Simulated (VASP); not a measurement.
# MgO in VASP: notebook

MgO is run at these levels: r2SCAN+rVV10, PBEsol; tasks: single point.

Program: VASP 6.6.1. These are calculated values, not measurements. Logs are shortened: lines on timing, memory, paths and dates and some standing lists are left out, and cuts for length are marked.

## 1. The cell of the first run

Symmetry: P6_3mc, No. 186, hexagonal system. The conventional cell has a = 3.241 Å, b = 3.241 Å, c = 10.371 Å, α = 90.00°, β = 90.00°, γ = 120.00°. Mg (site symmetry 3m) has 4 O at 1.97 to 1.98 Å within 2.6 Å. Within 2.6 Å of Mg (site symmetry 3m) lie 4 O at 1.97 Å. O (site symmetry 3m) has 4 Mg at 1.97 to 1.98 Å within 2.6 Å. Within 2.6 Å of O (site symmetry 3m) lie 4 Mg at 1.97 Å.

## 2. Single point, r2SCAN+rVV10

POSCAR

```
MgO
1.0
    3.2406520488      0.0000000000      0.0000000000
   -1.6203260244      2.8064869990      0.0000000000
    0.0000000000      0.0000000000     10.3709734939
Mg O
4 4
Direct
    0.0000000000      0.0000000000     -0.0021828373
    0.3333333333      0.6666666667      0.2491746314
    0.0000000000      0.0000000000      0.4978171627
    0.6666666667      0.3333333333      0.7491746314
    0.0000000000      0.0000000000      0.1891813157
    0.3333333333      0.6666666667      0.4388268903
    0.0000000000      0.0000000000      0.6891813157
    0.6666666667      0.3333333333      0.9388268903
```

INCAR.step1

```
SYSTEM = MgO
  PREC = Accurate
  ENCUT = 660
  ISMEAR = -1
  SIGMA = 0.03
  LREAL = .FALSE.
  LASPH = .TRUE.
  NELM = 120
  NBANDS = 26
  GGA = PE
  ALGO = Normal
  EDIFF = 1E-5
  LWAVE = .TRUE.
  LCHARG = .FALSE.
  GGA_COMPAT = .FALSE.
```

INCAR.step2

```
SYSTEM = MgO
  PREC = Accurate
  ENCUT = 660
  EDIFF = 1E-6
  ISMEAR = -1
  SIGMA = 0.03
  LREAL = .FALSE.
  LASPH = .TRUE.
  NELM = 120
  ALGO = Normal
  ISIF = 2
  LWAVE = .FALSE.
  LCHARG = .FALSE.
  METAGGA = R2SCAN
  LMIXTAU = .TRUE.
  LUSE_VDW = .TRUE.
  IVDW_NL = 2
  BPARAM = 11.95
  CPARAM = 0.0093
  NBANDS = 26
  ISTART = 1
  GGA_COMPAT = .FALSE.
```

KPOINTS

```
regular mesh
0
G
  12 12 4
  0 0 0
```

Potentials or basis: VASP PAW PBE potentials, release 64 (Mg, O).

On the command line:

```bash
$ cat potpaw_PBE.64/Mg/POTCAR potpaw_PBE.64/O/POTCAR > POTCAR
$ cp INCAR.step1 INCAR
$ mpirun -np 1 vasp_std > vasp.out
$ cp INCAR.step2 INCAR
$ mpirun -np 1 vasp_std > vasp.out
```

OUTCAR:

```text
SYSTEM = MgO
   PREC = Accurate
   ENCUT = 660
   EDIFF = 1E-6
   ISMEAR = -1
   LREAL = .FALSE.
   LASPH = .TRUE.
   NELM = 120
   ISIF = 2
   METAGGA = R2SCAN
   IVDW_NL = 2
   BPARAM = 11.95
   ISTART = 1

 ion  position               nearest neighbor table
   1  0.000  0.000  0.998-   8 1.97   8 1.97   8 1.97   5 1.98   4 3.19   4 3.19   4 3.19   2 3.21
                             2 3.21   2 3.21
   2  0.333  0.667  0.249-   6 1.97   5 1.97   5 1.97   5 1.97   3 3.19   3 3.19   3 3.19   1 3.21
                             1 3.21   1 3.21
   3  0.000  0.000  0.498-   6 1.97   6 1.97   6 1.97   7 1.98   2 3.19   2 3.19   2 3.19   4 3.21
                             4 3.21   4 3.21
   4  0.667  0.333  0.749-   8 1.97   7 1.97   7 1.97   7 1.97   1 3.19   1 3.19   1 3.19   3 3.21
                             3 3.21   3 3.21
   5  0.000  0.000  0.189-   2 1.97   2 1.97   2 1.97   1 1.98
   6  0.333  0.667  0.439-   2 1.97   3 1.97   3 1.97   3 1.97
   7  0.000  0.000  0.689-   4 1.97   4 1.97   4 1.97   3 1.98
   8  0.667  0.333  0.939-   4 1.97   1 1.97   1 1.97   1 1.97

  LATTYP: Found a hexagonal cell.
 ALAT       =     3.2406520488
 C/A-ratio  =     3.2002736911

  Lattice vectors:

 A1 = (   3.2406520488,   0.0000000000,   0.0000000000)
 A2 = (  -1.6203260244,   2.8064869990,   0.0000000000)
 A3 = (   0.0000000000,   0.0000000000,  10.3709734939)

Analysis of symmetry for initial positions (statically):
=====================================================================
 Subroutine PRICEL returns:
 Original cell was already a primitive cell.

 Routine SETGRP: Setting up the symmetry group for a
 hexagonal supercell.

 Subroutine GETGRP returns: Found 12 space group operations
 (whereof  6 operations were pure point group operations)
 out of a pool of 24 trial point group operations.

The static configuration has the point symmetry C_3v.
 The point group associated with its full space group is C_6v.

Analysis of symmetry for dynamics (positions and initial velocities):
=====================================================================
 Subroutine PRICEL returns:
 Original cell was already a primitive cell.

 Routine SETGRP: Setting up the symmetry group for a
 hexagonal supercell.

 Subroutine GETGRP returns: Found 12 space group operations
 (whereof  6 operations were pure point group operations)
 out of a pool of 24 trial point group operations.

The dynamic configuration has the point symmetry C_3v.
[... 118 lines left out ...]
   ISIF   =      2    stress and relaxation
   ISYM   =      2    0-nonsym 1-usesym 2-fastsym
   POTIM  = 0.5000    time-step for ionic-motion
   TEBEG  =    0.0;   TEEND  =   0.0 temperature during run
   PSTRESS=    0.0 pullay stress
   NELECT =      32.0000    total number of electrons
   NUPDOWN=      -1.0000    fix difference up-down
   EMIN   =  10.00;   EMAX   =-10.00  energy-range for DOS
   EFERMI =   0.00;   METHOD = LEGACY
   ISMEAR =    -1;   SIGMA  =   0.03  broadening in eV -4-tet -1-fermi 0-gaus
   EFERMI_NEDOS =   21; number of points for ismear=-14 and -15
   IALGO  =     38    algorithm
   IMIX   =      4    mixing-type and parameters
     AMIX     =   0.40;   BMIX     =  1.00
     AMIX_MAG =   1.60;   BMIX_MAG =  1.00
  volume/ion in A,a.u.               =      11.79        79.56
  Fermi-wavevector in a.u.,A,eV,Ry     =   1.141791  2.157672 17.737725  1.303686
  Thomas-Fermi vector in A             =   2.278490
   LORBIT       =      0    0 simple, 1 ext, 2 COOP (PROOUT), +10 PAW based schemes
   METAGGA = R2SCAN    functional components
   LHFCALC =     F    Hartree Fock is set to
   AEXX    =    0.0000 exact exchange contribution
   IVDW_NL    =     2    kernel type
   BPARAM     =11.9500
   IVDW    =     0    specifies the selected vdW correction
   LEPSILON=     F    determine dielectric tensor
   LRPA    =     F    only Hartree local field effects (RPA)
 non-spin polarized calculation
  energy-cutoff  :      660.00
  volume of cell :       94.32
 maximum number of plane-waves:      3666
 NGX is ok and might be reduce to    28

 number of electron      32.0000001 magnetization

 Free energy of the ion-electron system (eV)
  ---------------------------------------------------
  ext. energy  EPLUGINS =         0.00000000
  ---------------------------------------------------
  free energy    TOTEN  =       -62.32119295 eV

  energy without entropy =      -62.32119295  energy(sigma->0) =      -62.32119295

 E-fermi :   1.0939     XC(G=0): -10.2539

 val. band max:        0.4695925936   @ k =   0.0000   0.0000   0.0000
 cond. band min:       4.7349793640   @ k =   0.0000   0.0000   0.0000
 fundamental gap:      4.2653867705
 Fermi energy:         1.0938668879

 k-point     1 :       0.0000    0.0000    0.0000
  band No.  band energies     occupation
      1     -16.4861      2.00000
      2     -16.1604      2.00000
      3     -16.1467      2.00000
      4     -15.7950      2.00000
      5      -2.6533      2.00000
      6      -1.4401      2.00000
[... 685 lines left out ...]
     25      14.7397      0.00000
     26      15.0336      0.00000

 [... further k-points ...]

------------------------ aborting loop because EDIFF is reached ----------------------------------------

  FORCE on cell =-STRESS in cart. coord.  units (eV):
  Direction    XX          YY          ZZ          XY          YZ          ZX
  --------------------------------------------------------------------------------------
  -------------------------------------------------------------------------------------
  Total       -0.4144543     -0.4144543     -0.4070068      0.0000000      0.0000000     -0.0000000
  in kB       -7.0399932     -7.0399932     -6.9134887      0.0000000      0.0000000     -0.0000000
  external PRESSURE =      -6.9978250 kB  Pullay stress =       0.0000000 kB

 VOLUME and BASIS-vectors are now :
 -----------------------------------------------------------------------------
  energy-cutoff  :      660.00
  volume of cell :       94.32
      direct lattice vectors                 reciprocal lattice vectors
     3.240652049  0.000000000  0.000000000     0.308579874  0.178158673  0.000000000
    -1.620326024  2.806486999  0.000000000     0.000000000  0.356317346  0.000000000
     0.000000000  0.000000000 10.370973494     0.000000000  0.000000000  0.096422964

 POSITION                                       TOTAL-FORCE (eV/Angst)
 -----------------------------------------------------------------------------------
      0.00000      0.00000     10.34834        -0.000000      0.000000      0.001380
     -0.00000      1.87099      2.58418        -0.000000     -0.000000      0.005157
      0.00000      0.00000      5.16285         0.000000      0.000000      0.001380
      1.62033      0.93550      7.76967         0.000000     -0.000000      0.005157
      0.00000      0.00000      1.96199         0.000000     -0.000000     -0.005564
     -0.00000      1.87099      4.55106         0.000000      0.000000     -0.000973
      0.00000      0.00000      7.14748        -0.000000     -0.000000     -0.005564
      1.62033      0.93550      9.73655         0.000000     -0.000000     -0.000973
 -----------------------------------------------------------------------------------
    total drift:                                0.000000      0.000000      0.040974

  FREE ENERGIE OF THE ION-ELECTRON SYSTEM (eV)
  ---------------------------------------------------
  free  energy   TOTEN  =       -62.3211929475 eV

  energy  without entropy=      -62.3211929475  energy(sigma->0) =      -62.32119295
```

OUTCAR.step1:

```text
SYSTEM = MgO
   PREC = Accurate
   ENCUT = 660
   ISMEAR = -1
   LREAL = .FALSE.
   LASPH = .TRUE.
   NELM = 120
[... 946 lines left out ...]
     -0.00000      1.87099      4.55106        -0.000000      0.000000      0.007871
      0.00000      0.00000      7.14748         0.000000      0.000000     -0.000713
      1.62033      0.93550      9.73655         0.000000     -0.000000      0.007871
 -----------------------------------------------------------------------------------
    total drift:                                0.000000      0.000000      0.002614

  FREE ENERGIE OF THE ION-ELECTRON SYSTEM (eV)
  ---------------------------------------------------
  free  energy   TOTEN  =       -46.8964743670 eV

  energy  without entropy=      -46.8964743670  energy(sigma->0) =      -46.89647437
```

OSZICAR.step1:

```text
N       E                     dE             d eps       ncg     rms          rms(c)
DAV:   1     0.181791649786E+03    0.18179E+03   -0.17508E+04  2980   0.133E+03
DAV:   2    -0.411213053923E+02   -0.22291E+03   -0.20947E+03  3880   0.262E+02
DAV:   3    -0.554686923391E+02   -0.14347E+02   -0.14269E+02  3772   0.675E+01
DAV:   4    -0.555683299514E+02   -0.99638E-01   -0.99602E-01  3390   0.648E+00
DAV:   5    -0.555689152861E+02   -0.58533E-03   -0.58523E-03  3754   0.498E-01    0.166E+01
DAV:   6    -0.470020915097E+02    0.85668E+01   -0.31619E+01  3298   0.325E+01    0.553E+00
DAV:   7    -0.469150522073E+02    0.87039E-01   -0.50338E-01  3136   0.443E+00    0.325E+00
DAV:   8    -0.468991234911E+02    0.15929E-01   -0.19972E-01  3296   0.426E+00    0.640E-01
DAV:   9    -0.468943944442E+02    0.47290E-02   -0.15512E-02  3766   0.824E-01    0.181E-01
DAV:  10    -0.468964756240E+02   -0.20812E-02   -0.32533E-03  3152   0.311E-01    0.718E-02
DAV:  11    -0.468964743670E+02    0.12570E-05   -0.99690E-05  3580   0.749E-02
   1 F= -.46896474E+02 E0= -.46896474E+02  d E =-.271144E-11
```

It took 20 min on 1 thread of Oxide Virtual Turin-like, shared host; peak memory 0.6 GiB.

Results:

```yaml
Free_energy: -62.3212 eV
Pressure: -0.7 GPa
Largest_force: 0.006 eV/Å
Band_gap_on_the_k_mesh: 4.27 eV
```

Forces in eV/Å, atoms in the order of the input:
```
Mg   0.000  0.000  0.001
Mg   0.000  0.000  0.005
Mg   0.000  0.000  0.001
Mg   0.000  0.000  0.005
O    0.000  0.000 -0.006
O    0.000  0.000 -0.001
O    0.000  0.000 -0.006
O    0.000  0.000 -0.001
```

Levels at points of the mesh, in eV from the valence-band top:
```tsv
k point	band 14	band 15	band 16	band 17	band 18	band 19
(0.00, 0.00, 0.00)	-0.13	-0.13	0.00	4.27	6.64	6.75
(0.50, 0.00, 0.00)	-0.59	-0.31	-0.29	7.42	7.77	9.11
(0.00, 0.00, 0.50)	-0.16	-0.16	-0.16	5.09	5.09	8.36
(0.50, 0.00, 0.50)	-0.56	-0.39	-0.39	7.67	7.67	9.03
```

Caveat: the PAW data sets were made with another functional, which shifts forces and pressure a little. A k mesh can miss the band edges.

## 3. Single point, PBEsol

INCAR

```
SYSTEM = MgO
ALGO = Normal
EDIFF = 1E-6
ENCUT = 600
GGA = PS
GGA_COMPAT = .FALSE.
ISIF = 2
ISMEAR = -1
LASPH = .TRUE.
LCHARG = .FALSE.
LREAL = .FALSE.
LWAVE = .FALSE.
NBANDS = 46
NELM = 120
PREC = Accurate
SIGMA = 0.05
```

KPOINTS

```
k-points
0
G
  6 6 2
  0 0 0
```

POSCAR

```
MgO
1.0
    6.5105257274     -0.0008020251      0.0001222381
   -1.6279778111      2.8195254475     -0.0001222862
    0.0001995181     -0.0003448531     10.4150965078
Mg O
8 8
Direct
   -0.0011432637      0.0023571911     -0.0006192516
    0.1653636094      0.6689281611      0.2507327875
   -0.0012727290      0.0022859085      0.4993807425
    0.3322201800      0.3356932574      0.7507342574
    0.4988562884      0.0023502867     -0.0006197047
    0.6653631414      0.6689219435      0.2507321879
    0.4987275839      0.0022794741      0.4993803123
    0.8322200964      0.3357006923      0.7507343587
   -0.0012626440      0.0022723325      0.1907912298
    0.1653531818      0.6689205517      0.4404168270
   -0.0011530733      0.0023358009      0.6907913843
    0.3322312975      0.3356943884      0.9404178627
    0.4987370107      0.0022655199      0.1907904371
    0.6653535415      0.6689139908      0.4404160157
    0.4988472141      0.0023290454      0.6907912759
    0.8322316273      0.3357017353      0.9404176906
```

Potentials or basis: VASP PAW PBE potentials, release 64 (Mg, O).

On the command line:

```bash
$ cat potpaw_PBE.64/Mg/POTCAR potpaw_PBE.64/O/POTCAR > POTCAR
$ mpirun -np 1 vasp_std > vasp.out
```

OUTCAR:

```text
SYSTEM = MgO
   EDIFF = 1E-6
   ENCUT = 600
   GGA = PS
   ISIF = 2
   ISMEAR = -1
   LASPH = .TRUE.
   LREAL = .FALSE.
   NELM = 120
   PREC = Accurate

 ion  position               nearest neighbor table
   1  0.999  0.002  0.999-  16 1.98  12 1.98  16 1.98   9 1.99   8 3.20   4 3.20   8 3.20   2 3.22
                             2 3.22   6 3.22   5 3.26   5 3.26   5 3.26   5 3.26
   2  0.165  0.669  0.251-  10 1.98   9 1.98  13 1.98   9 1.98   3 3.20   7 3.20   3 3.20   1 3.22
                             1 3.22   5 3.22   6 3.26   6 3.26   6 3.26   6 3.26
   3  0.999  0.002  0.499-  10 1.98  14 1.98  10 1.98  11 1.99   2 3.20   6 3.20   2 3.20   8 3.22
                             8 3.22   4 3.22   7 3.26   7 3.26   7 3.26   7 3.26
   4  0.332  0.336  0.751-  12 1.98  15 1.98  11 1.98  15 1.98   5 3.20   1 3.20   5 3.20   7 3.22
                             7 3.22   3 3.22   8 3.26   8 3.26   8 3.26   8 3.26
   5  0.499  0.002  0.999-  12 1.98  12 1.98  16 1.98  13 1.99   4 3.20   8 3.20   4 3.20   6 3.22
                             6 3.22   2 3.22   1 3.26   1 3.26   1 3.26   1 3.26
   6  0.665  0.669  0.251-  14 1.98  13 1.98   9 1.98  13 1.98   7 3.20   3 3.20   7 3.20   5 3.22
                             5 3.22   1 3.22   2 3.26   2 3.26   2 3.26   2 3.26
   7  0.499  0.002  0.499-  14 1.98  10 1.98  14 1.98  15 1.99   6 3.20   2 3.20   6 3.20   4 3.22
[... 1362 lines left out ...]

 [... further k-points ...]

 [bands above 44 left out]

------------------------ aborting loop because EDIFF is reached ----------------------------------------

  FORCE on cell =-STRESS in cart. coord.  units (eV):
  Direction    XX          YY          ZZ          XY          YZ          ZX
  --------------------------------------------------------------------------------------
  -------------------------------------------------------------------------------------
  Total       -0.5241534     -0.5267878     -0.4985160      0.0070646      0.0036112     -0.0020676
  in kB       -4.3928312     -4.4149093     -4.1779688      0.0592075      0.0302645     -0.0173284
  external PRESSURE =      -4.3285698 kB  Pullay stress =       0.0000000 kB

 VOLUME and BASIS-vectors are now :
 -----------------------------------------------------------------------------
  energy-cutoff  :      600.00
  volume of cell :      191.17
      direct lattice vectors                 reciprocal lattice vectors
     6.510525727 -0.000802025  0.000122238     0.153608353  0.088692581 -0.000000006
    -1.627977811  2.819525447 -0.000122286     0.000043694  0.354694843  0.000011743
     0.000199518 -0.000344853 10.415096508    -0.000001802  0.000003124  0.096014473

 POSITION                                       TOTAL-FORCE (eV/Angst)
 -----------------------------------------------------------------------------------
      6.49944      0.00550     10.40877        -0.000108     -0.000050      0.000985
     -0.01235      1.88584      2.61134         0.000274      0.000086      0.000399
      6.49862      0.00547      5.20122         0.000234      0.000121      0.000890
      1.61658      0.94597      7.81897        -0.000223      0.000073      0.000212
      3.24419      0.00588     10.40870        -0.000095     -0.000015      0.000979
      3.24292      1.88542      2.61140         0.000307      0.000115      0.000398
[... 8 lines left out ...]
      3.24410      0.00593      7.19472        -0.000126     -0.000281     -0.001575
      4.87194      0.94553      9.79460        -0.000382      0.000151      0.000313
 -----------------------------------------------------------------------------------
    total drift:                               -0.000539     -0.000862      0.004100

  FREE ENERGIE OF THE ION-ELECTRON SYSTEM (eV)
  ---------------------------------------------------
  free  energy   TOTEN  =       -97.8998959767 eV

  energy  without entropy=      -97.8998959767  energy(sigma->0) =      -97.89989598
```

OSZICAR:

```text
N       E                     dE             d eps       ncg     rms          rms(c)
DAV:   1     0.375122490275E+03    0.37512E+03   -0.32955E+04  3688   0.139E+03
DAV:   2    -0.793699620703E+02   -0.45449E+03   -0.43405E+03  4786   0.280E+02
DAV:   3    -0.113264455843E+03   -0.33894E+02   -0.33675E+02  4536   0.800E+01
DAV:   4    -0.113578498288E+03   -0.31404E+00   -0.31375E+00  4164   0.870E+00
DAV:   5    -0.113580996888E+03   -0.24986E-02   -0.24984E-02  4176   0.772E-01    0.220E+01
DAV:   6    -0.983244899682E+02    0.15257E+02   -0.65916E+01  4164   0.343E+01    0.781E+00
DAV:   7    -0.980349460324E+02    0.28954E+00   -0.10580E+00  3806   0.526E+00    0.449E+00
DAV:   8    -0.979070238219E+02    0.12792E+00   -0.39898E-01  3968   0.458E+00    0.844E-01
DAV:   9    -0.978978248588E+02    0.91990E-02   -0.50058E-02  4324   0.105E+00    0.220E-01
DAV:  10    -0.978998788384E+02   -0.20540E-02   -0.17790E-03  3950   0.223E-01    0.499E-02
DAV:  11    -0.978998979129E+02   -0.19074E-04   -0.44851E-05  4276   0.409E-02    0.228E-02
DAV:  12    -0.978998963554E+02    0.15575E-05   -0.27864E-05  4086   0.246E-02    0.614E-03
DAV:  13    -0.978998959767E+02    0.37866E-06   -0.14787E-06  3010   0.884E-03
   1 F= -.97899896E+02 E0= -.97899896E+02  d E =-.404200E-10
```

stdout:

```text
POSCAR found type information on POSCAR MgO
 POSCAR found :  2 types and      16 ions
 scaLAPACK will be used
 -----------------------------------------------------------------------------
|                                                                             |
|                                                                             |
|     You enforced a specific xc type in the INCAR file but a different       |
|     I HOPE YOU KNOW WHAT YOU ARE DOING!                                     |
|                                                                             |
 -----------------------------------------------------------------------------

 LDA part: xc-table for (Slater+PW92), standard interpolation
 POSCAR, INCAR and KPOINTS ok, starting setup
 FFT: planning ... GRIDC
 FFT: planning ... GRID_SOFT
 FFT: planning ... GRID
 WAVECAR not read
 entering main loop
```

Wall time 11 min (1 thread of Oxide Virtual Turin-like, shared host); peak memory 0.5 GiB.

Results:

```
Free energy            : -97.8999 eV
Pressure               : -0.4 GPa
Band gap on the k mesh : 3.46 eV
```

Caveat: the PAW data sets were made with another functional, which shifts forces and pressure a little.
